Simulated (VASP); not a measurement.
FrS, 2 atoms in the cell. It takes space group Pm-3m (No. 221, cubic). Conventional cell: a = 4.615 Å, b = 4.615 Å, c = 4.615 Å, α = 90.00°, β = 90.00°, γ = 90.00°. Within 5.2 Å of Fr (site symmetry m-3m) lie 8 S at 4.00 Å and 6 Fr at 4.62 Å. Within 5.2 Å of S (site symmetry m-3m) lie 8 Fr at 4.00 Å and 6 S at 4.62 Å. 

```yaml
Program: VASP 6.6.1
Task: single point
Functional: PBEsol
Potentials_or_basis: VASP PAW PBE potentials, release 64 (Fr_sv, S)
Cutoff: 500 eV
k_mesh: 4 × 4 × 4
Occupations: gaussian, width 0.05 eV
Spin: no spin polarisation
Dipole_correction: no
Further_INCAR_settings: ALGO = Normal; EDIFF = 1e-06; NBANDS = 14
```

Potentials or basis: VASP PAW PBE potentials, release 64 (Fr_sv, S).

The run is started by

```bash
$ cat potpaw_PBE.64/Fr_sv/POTCAR potpaw_PBE.64/S/POTCAR > POTCAR
$ mpirun -np 1 vasp_std > vasp.out
```

Hardware: 1 thread of AMD EPYC 7R13 Processor (Zen 3) (shared host).

Task: How long does it take, and how much memory?

Result: Wall time 12 s on 1 thread of AMD EPYC 7R13 Processor (Zen 3) (shared host), peak memory 0.18 GiB. Counts: scf iterations 12, k points 10.
